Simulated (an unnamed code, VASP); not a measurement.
**Two plane-wave programs on K**

```
CELL_PARAMETERS angstrom
2.43796 -4.04761 0.00000
2.43796 4.04761 0.00000
0.00000 0.00000 7.81180
ATOMIC_POSITIONS crystal
K 0.82061 0.17939 0.25000
K 0.17939 0.82061 0.75000
```

Alike in both runs: task single point; functional LDA; k mesh 12 × 12 × 6; occupations gaussian, width 0.15 eV; no spin polarisation.

|  | VASP | unnamed code |
| --- | --- | --- |
| version | VASP 6.6.1 | unnamed code |
| potentials or method | VASP PAW LDA potentials, release 64 (K_sv) | scalar-relativistic, plane waves, PAW |
| plane-wave cutoff (eV) | 520 | 420 |
| valence electrons in the cell | 18 | 18 |

```csv
,VASP,unnamed code,unnamed code less VASP
gap on the k mesh at the Fermi level (eV),none,none,-
pressure (GPa),-0.6,-0.6,+0.02
```

LDA's correlation is that of Perdew and Zunger in VASP and of Perdew and Wang (1992) in the unnamed code. A gap of «none» marks a metal or a gap that the smearing closes.

Time and hardware:

- unnamed code: 7 s of wall time on 1 thread (processor not recorded), started by `dft run input.yaml --threads 1 --pin off --max-ram 1228MiB --backend cpu --events-out ev --progress --plain --runs-dir out`.

Each run was timed once on a host shared with other jobs, which can slow it. A time includes anything else that the run computed. The unnamed code was a development build. These times show the scale of the cost.
